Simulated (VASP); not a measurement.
A run of VASP 6.6.1:

The input INCAR:

```
PREC     = Accurate       # precision mode
ENCUT    = 520            # plane-wave cutoff, eV
EDIFF    = 1E-6           # SCF threshold, eV
ISMEAR   = 0              # smearing method
SIGMA    = 0.05           # smearing width, eV
LREAL    = False          # projectors in reciprocal space
LASPH    = True           # aspherical terms in the spheres
NELM     = 200            # most SCF steps
ALGO     = Normal         # electronic algorithm
ISIF     = 2              # what is computed and relaxed
LWAVE    = False          # write WAVECAR
LCHARG   = True           # write CHGCAR
ISPIN    = 2              # spin polarisation
MAGMOM   = 0 0 0 0 3 0 0 0 0 # initial moments
LORBIT   = 11             # projections on sites
LDIPOL   = True         
IDIPOL   = 3            
DIPOL    = 0.5 0.5 0.487
GGA      = PS             # functional
LELF     = True           # ELF
LVHAR    = True         
LVACPOTAV= True         
NBANDS   = 52             # bands
GGA_COMPAT= False        
NELMDL   = -8
```

KPOINTS

```
Automatic mesh
0
Gamma
  9 9 1
```

Contents of POSCAR:

```
Ga4N5
1.0
    3.1825784895      0.0000000000      0.0000000000
   -1.5912892448      2.7561938215      0.0000000000
    0.0000000000      0.0000000000     27.4179595787
N Ga
5 4
Direct
    0.3333333333      0.6666666667      0.3100157755
    0.6666666667      0.3333333333      0.4045783570
    0.3333333333      0.6666666667      0.4986637719
    0.6666666667      0.3333333333      0.5928584004
    0.0000000000      0.0000000000      0.6624270389
    0.6666666667      0.3333333333      0.3333515916
    0.3333333333      0.6666666667      0.4279141731
    0.6666666667      0.3333333333      0.5230338486
    0.3333333333      0.6666666667      0.6271657746
```

Potentials or basis: VASP PAW PBE potentials, release 64 (N, Ga_d).

Launch:

```bash
$ cat potpaw_PBE.64/N/POTCAR potpaw_PBE.64/Ga_d/POTCAR > POTCAR
$ mpirun -np 1 vasp_std > vasp.out
```

Hardware: 1 thread of Oxide Virtual Turin-like Processor, on a shared host.

Q: Estimate the wall time of this run.

A: It took 57 min on 1 thread of Oxide Virtual Turin-like Processor, on a shared host, peak memory 0.5 GiB. Counts: scf iterations 77, k points 12.
